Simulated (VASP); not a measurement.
# WSe2 in VASP: single point with PBEsol+D3(BJ)

Aim: the single point of WSe2 with PBEsol+D3(BJ).

All numbers are computed with VASP 6.6.1; they aren't measurements. Logs are shortened: lines on timing, memory, paths and dates and some standing lists are left out, and cuts for length are marked.

**1. The cell of the first run**

The cell holds a slab with vacuum, 3 atoms: a = 3.208 Å, b = 3.208 Å, c = 24.760 Å, α = 90.00°, β = 90.00°, γ = 120.00°.

**2. Single point, PBEsol+D3(BJ)**

File INCAR:

```
PREC     = Accurate       # precision mode
ENCUT    = 400            # plane-wave cutoff, eV
EDIFF    = 1E-6           # SCF threshold, eV
ISMEAR   = 0              # smearing method
SIGMA    = 0.04           # smearing width, eV
LREAL    = False          # projectors in reciprocal space
LASPH    = True           # aspherical terms in the spheres
NELM     = 120            # most SCF steps
ALGO     = Normal         # electronic algorithm
ISIF     = 2              # what is computed and relaxed
LWAVE    = False          # write WAVECAR
LCHARG   = False          # write CHGCAR
LDIPOL   = True         
IDIPOL   = 3            
DIPOL    = 0.5 0.5 0.366
GGA      = PS             # functional
IVDW     = 12             # dispersion correction
NBANDS   = 20             # bands
GGA_COMPAT= False        
NELMDL   = -8
```

File KPOINTS:

```
regular mesh
0
Gamma
  12 12 1
```

File POSCAR:

```
WSe2
1.0
    3.2080239989      0.0000000000      0.0000000000
   -1.6040119995      2.7782302790      0.0000000000
    0.0000000000      0.0000000000     24.7600000000
Se W
2 1
Direct
    0.6666666667      0.3333333333      0.2978295232
    0.6666666667      0.3333333333      0.4345188576
    0.3333333333      0.6666666667      0.3662008351
```

Potentials or basis: VASP PAW PBE potentials, release 64 (Se, W_sv).

The run is started by

```bash
$ cat potpaw_PBE.64/Se/POTCAR potpaw_PBE.64/W_sv/POTCAR > POTCAR
$ mpirun -np 1 vasp_std > vasp.out
```

OUTCAR:

```text
PREC = Accurate
   ENCUT = 400
   EDIFF = 1E-6
   ISMEAR = 0
   LREAL = False
   LASPH = True
   NELM = 120
   ISIF = 2
   GGA = PS
   IVDW = 12
   NELMDL = -8
 IVDW          = 12

 ion  position               nearest neighbor table
   1  0.667  0.333  0.298-   3 2.51   3 2.51   3 2.51
   2  0.667  0.333  0.435-   3 2.51   3 2.51   3 2.51
   3  0.333  0.667  0.366-   2 2.51   2 2.51   2 2.51   1 2.51   1 2.51   1 2.51

  LATTYP: Found a hexagonal cell.
 ALAT       =     3.2080239989
 C/A-ratio  =     7.7181467497

  Lattice vectors:

 A1 = (   3.2080239989,   0.0000000000,   0.0000000000)
 A2 = (  -1.6040119995,   2.7782302790,   0.0000000000)
 A3 = (   0.0000000000,   0.0000000000,  24.7600000000)

Analysis of symmetry for initial positions (statically):
=====================================================================
 Subroutine PRICEL returns:
 Original cell was already a primitive cell.

 Routine SETGRP: Setting up the symmetry group for a
 hexagonal supercell.

 Subroutine GETGRP returns: Found  6 space group operations
 (whereof  6 operations were pure point group operations)
 out of a pool of 24 trial point group operations.

The static configuration has the point symmetry C_3v.

Analysis of symmetry for dynamics (positions and initial velocities):
=====================================================================
 Subroutine PRICEL returns:
 Original cell was already a primitive cell.

 Routine SETGRP: Setting up the symmetry group for a
 hexagonal supercell.

 Subroutine GETGRP returns: Found  6 space group operations
 (whereof  6 operations were pure point group operations)
 out of a pool of 24 trial point group operations.

The dynamic configuration has the point symmetry C_3v.

 Subroutine INISYM returns: Found  6 space group operations
 (whereof  6 operations are pure point group operations),
 and found     1 'primitive' translations

----------------------------------------------------------------------------------------

                                     Primitive cell

  volume of cell :     220.6767

  direct lattice vectors                    reciprocal lattice vectors
     3.208023999  0.000000000  0.000000000     0.311718366  0.179970683  0.000000000
    -1.604011999  2.778230279  0.000000000     0.000000000  0.359941365  0.000000000
     0.000000000  0.000000000 24.760000000     0.000000000  0.000000000  0.040387722

  length of vectors
     3.208023999  3.208023999 24.760000000     0.359941365  0.359941365  0.040387722

  position of ions in fractional coordinates (direct lattice)
     0.666666667  0.333333333  0.297829523
     0.666666667  0.333333333  0.434518858
     0.333333333  0.666666667  0.366200835

  ion indices of the primitive-cell ions
   primitive index   ion index
                 1           1
                 2           2
                 3           3

----------------------------------------------------------------------------------------

 KPOINTS: regular mesh

Automatic generation of k-mesh.
 Grid dimensions read from file:
 generate k-points for:   12   12    1

 Generating k-lattice:

  Cartesian coordinates                     Fractional coordinates (reciprocal lattice)
     0.025976531  0.014997557  0.000000000     0.083333333  0.000000000  0.000000000
     0.000000000  0.029995114  0.000000000     0.000000000  0.083333333  0.000000000
     0.000000000  0.000000000  0.040387722     0.000000000  0.000000000  1.000000000

  Length of vectors
     0.029995114  0.029995114  0.040387722

  Shift w.r.t. Gamma in fractional coordinates (k-lattice)
     0.000000000  0.000000000  0.000000000

 Subroutine IBZKPT returns following result:
 ===========================================

 Found     19 irreducible k-points:

 Following reciprocal coordinates:
            Coordinates               Weight
  0.000000  0.000000  0.000000      1.000000
  0.083333  0.000000  0.000000      6.000000
  0.166667  0.000000  0.000000      6.000000
  0.250000  0.000000  0.000000      6.000000
  0.333333 -0.000000  0.000000      6.000000
  0.416667  0.000000  0.000000      6.000000
[... 11 lines left out ...]
  0.333333  0.250000  0.000000     12.000000
  0.333333  0.333333  0.000000      2.000000
   k-points           NKPTS =     19   k-points in BZ     NKDIM =     19   number of bands    NBANDS=     20
   number of dos      NEDOS =    301   number of ions     NIONS =      3
   total plane-waves  NPLWV =  93312
   dimension x,y,z NGX =    24 NGY =   24 NGZ =  162
   dimension x,y,z NGXF=    48 NGYF=   48 NGZF=  324
   ions per type =               2   1
   NGX,Y,Z   is equivalent  to a cutoff of  12.44, 12.44, 10.88 a.u.
   NGXF,Y,Z  is equivalent  to a cutoff of  24.87, 24.87, 21.75 a.u.
 SYSTEM =  unknown system
   PREC   = accura    normal or accurate (medium, high low for compatibility)
   ISTART =      0    job   : 0-new  1-cont  2-samecut
   ICHARG =      2    charge: 1-file 2-atom 10-const
   ISPIN  =      1    spin polarized calculation?
   LNONCOLLINEAR =      F non collinear calculations
   LSORBIT =      F    spin-orbit coupling
   LASPH  =      T    aspherical Exc in radial PAW
   ENCUT  =  400.0 eV  29.40 Ry    5.42 a.u.   5.23  5.23 40.38*2*pi/ulx,y,z
   NELM   =    120;   NELMIN=  2; NELMDL= -8     # of ELM steps
   EDIFF  = 0.1E-05   stopping-criterion for ELM
   LREAL  =      F    real-space projection
   EDIFFG = 0.1E-04   stopping-criterion for IOM
   NSW    =      0    number of steps for IOM
   IBRION =     -1    ionic relax: 0-MD 1-quasi-New 2-CG
   NFREE  =      0    steps in history (QN), initial steepest desc. (CG)
   ISIF   =      2    stress and relaxation
   ISYM   =      2    0-nonsym 1-usesym 2-fastsym
   POTIM  = 0.5000    time-step for ionic-motion
   TEBEG  =    0.0;   TEEND  =   0.0 temperature during run
   PSTRESS=    0.0 pullay stress
   NELECT =      26.0000    total number of electrons
   NUPDOWN=      -1.0000    fix difference up-down
   EMIN   =  10.00;   EMAX   =-10.00  energy-range for DOS
   EFERMI =   0.00;   METHOD = LEGACY
   ISMEAR =     0;   SIGMA  =   0.04  broadening in eV -4-tet -1-fermi 0-gaus
   EFERMI_NEDOS =   21; number of points for ismear=-14 and -15
   IALGO  =     38    algorithm
   IMIX   =      4    mixing-type and parameters
     AMIX     =   0.40;   BMIX     =  1.00
     AMIX_MAG =   1.60;   BMIX_MAG =  1.00
  volume/ion in A,a.u.               =      73.56       496.40
  Fermi-wavevector in a.u.,A,eV,Ry     =   0.802565  1.516629  8.763666  0.644111
  Thomas-Fermi vector in A             =   1.910267
   LORBIT       =      0    0 simple, 1 ext, 2 COOP (PROOUT), +10 PAW based schemes
   GGA     = PS    functional components
   LHFCALC =     F    Hartree Fock is set to
   AEXX    =    0.0000 exact exchange contribution
   IVDW    =    12    specifies the selected vdW correction
   LEPSILON=     F    determine dielectric tensor
   LRPA    =     F    only Hartree local field effects (RPA)
 non-spin polarized calculation
 Gauss-broadening in eV      SIGMA  =   0.04
  energy-cutoff  :      400.00
  volume of cell :      220.68
 maximum number of plane-waves:      4032
 NGX is ok and might be reduce to    24
   NGX = 11   NGY = 11   NGZ = 81

 dipolmoment           0.000000      0.000000     -0.000000 electrons x Angstroem

 number of electron      26.0000005 magnetization

 dipolmoment           0.000000      0.000000      0.000062 electrons x Angstroem

 Free energy of the ion-electron system (eV)
  ---------------------------------------------------
  ext. energy  EPLUGINS =         0.00000000
  ---------------------------------------------------
  free energy    TOTEN  =       -23.19691433 eV

  energy without entropy =      -23.19691433  energy(sigma->0) =      -23.19691433

 E-fermi :  -1.8604     XC(G=0):  -3.3444

 val. band max:       -2.0735368880   @ k =   0.3333   0.3333   0.0000
 cond. band min:      -0.4781644929   @ k =   0.1667   0.1667   0.0000
 fundamental gap:      1.5953723951
 Fermi energy:        -1.8604247739

 k-point     1 :       0.0000    0.0000    0.0000
  band No.  band energies     occupation
      1     -75.9398      2.00000
      2     -40.2547      2.00000
      3     -40.0353      2.00000
      4     -40.0353      2.00000
      5     -17.1765      2.00000
      6     -15.8873      2.00000
[... 12 lines left out ...]
     19       2.6914      0.00000
     20       3.1087      0.00000

 k-point     2 :       0.0833    0.0000    0.0000
  band No.  band energies     occupation
      1     -75.9388      2.00000
      2     -40.2507      2.00000
      3     -40.0563      2.00000
      4     -40.0402      2.00000
      5     -17.0597      2.00000
      6     -15.8263      2.00000
[... 12 lines left out ...]
     19       2.8389      0.00000
     20       3.2949      0.00000

 k-point     3 :       0.1667    0.0000    0.0000
  band No.  band energies     occupation
      1     -75.9360      2.00000
      2     -40.2396      2.00000
      3     -40.1133      2.00000
      4     -40.0535      2.00000
      5     -16.7238      2.00000
      6     -15.6509      2.00000
[... 12 lines left out ...]
     19       3.2555      0.00000
     20       3.7180      0.00000

 k-point     4 :       0.2500    0.0000    0.0000
  band No.  band energies     occupation
      1     -75.9323      2.00000
      2     -40.2246      2.00000
      3     -40.1901      2.00000
      4     -40.0716      2.00000
      5     -16.2140      2.00000
      6     -15.3873      2.00000
[... 314 lines left out ...]
 k-point    18 :       0.3333    0.2500    0.0000
  band No.  band energies     occupation
      1     -75.9233      2.00000
      2     -40.2880      2.00000
      3     -40.1964      2.00000
      4     -40.1888      2.00000
      5     -14.6276      2.00000
      6     -14.5780      2.00000
[... 12 lines left out ...]
     19       5.2312      0.00000
     20       6.4352      0.00000

 k-point    19 :       0.3333    0.3333    0.0000
  band No.  band energies     occupation
      1     -75.9228      2.00000
      2     -40.2633      2.00000
      3     -40.2339      2.00000
      4     -40.1868      2.00000
      5     -14.5207      2.00000
      6     -14.5175      2.00000
[... 12 lines left out ...]
     19       4.6654      0.00000
     20       6.6536      0.00000

------------------------ aborting loop because EDIFF is reached ----------------------------------------

 vacuum level on the upper side and lower side of the slab       (xc-potential included)        -0.009        -0.010

 Edisp (eV)   -0.89296

 E8    (eV) :    -0.6227

  FORCE on cell =-STRESS in cart. coord.  units (eV):
  Direction    XX          YY          ZZ          XY          YZ          ZX
  --------------------------------------------------------------------------------------
  -------------------------------------------------------------------------------------
  Total       1.07880     1.07880     0.26714    -0.00000     0.00000     0.00000
  in kB       7.83243     7.83243     1.93951    -0.00000     0.00000     0.00000
  external pressure =        5.87 kB  Pullay stress =        0.00 kB

 VOLUME and BASIS-vectors are now :
 -----------------------------------------------------------------------------
  energy-cutoff  :      400.00
  volume of cell :      220.68
      direct lattice vectors                 reciprocal lattice vectors
     3.208023999  0.000000000  0.000000000     0.311718366  0.179970683  0.000000000
    -1.604011999  2.778230279  0.000000000     0.000000000  0.359941365  0.000000000
     0.000000000  0.000000000 24.760000000     0.000000000  0.000000000  0.040387722

 POSITION                                       TOTAL-FORCE (eV/Angst)
 -----------------------------------------------------------------------------------
      1.60401      0.92608      7.37426        -0.000000      0.000000     -0.078051
      1.60401      0.92608     10.75869        -0.000000      0.000000      0.098669
     -0.00000      1.85215      9.06713         0.000000     -0.000000     -0.020619
 -----------------------------------------------------------------------------------
    total drift:                                0.000000     -0.000000     -0.000335

  FREE ENERGIE OF THE ION-ELECTRON SYSTEM (eV)
  ---------------------------------------------------
  free  energy   TOTEN  =       -24.0898759660 eV

  energy  without entropy=      -24.0898759660  energy(sigma->0) =      -24.08987597

 vacuum level on the upper side and lower side of the slab         2.993         2.992
```

Run time: 90 s. Hardware: 1 thread of Intel Xeon Platinum 8259CL at 2.50GHz (Skylake/Cascade Lake), shared host; peak memory 0.31 GiB.

Results:

| Item | Value |
| --- | --- |
| Free energy | -24.0899 eV |
| Largest force | 0.099 eV/Å |
| Band gap on the k mesh | 1.60 eV (least direct gap 1.96 eV) |
| Dispersion energy per atom | -0.298 eV |

Forces on the atoms (eV/Å):
```
Se   0.000  0.000 -0.078
Se   0.000  0.000  0.099
W    0.000  0.000 -0.021
```

Caveat: the PAW data sets were made with another functional, which shifts forces and pressure a little; spin-orbit coupling is left out, which moves the levels of the heavy elements.
